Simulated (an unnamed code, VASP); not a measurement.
# Cl in VASP and in the unnamed code

```xyz
2
Lattice="0.0000 3.2626 3.2626 3.2626 0.0000 3.2626 3.2626 3.2626 0.0000" Properties=species:S:1:pos:R:3 pbc="T T T"
Cl    0.0000    0.0000    0.0000
Cl    1.6313    1.6313    1.6313
```

Change from the starting cell: volume scaled by 1.025, PAW files.

Alike in both runs: task electric field gradients; functional PBE; k mesh 14 × 14 × 14; occupations fermi-dirac, width 0.08 eV; no spin polarisation.

```csv
,VASP,unnamed code
version,VASP 6.6.1,unnamed code
potentials or method,"VASP PAW PBE potentials, release 64 (Cl)","PAW with the unnamed code's default frozen-core files, scalar-relativistic"
plane-wave cutoff (eV),520,420
valence electrons in the cell,14,14
```

The unnamed code gave:

| Item | Value |
| --- | --- |
| pressure (GPa) | -0.4 |

Which values does VASP return?

Pressure (GPa): -0.5.

Time and hardware:

|  | VASP | unnamed code |
| --- | --- | --- |
| wall time | not given | 6.1 s |
| run on | 1 core | 1 thread |
| processor | Intel Xeon Platinum 8259CL (Skylake/Cascade Lake) | Intel Xeon Platinum 8259CL (Skylake/Cascade Lake) |
| launch command | `mpirun -np 1 vasp_std > vasp.out` | `dft run input.yaml --threads 1 --pin off --max-ram 2048MiB --backend cpu --events-out ev --progress --plain --runs-dir out` |

Each time is that of a single run on a host shared with other jobs, which can slow it. A time includes anything else that the run computed. The unnamed code was a development build.
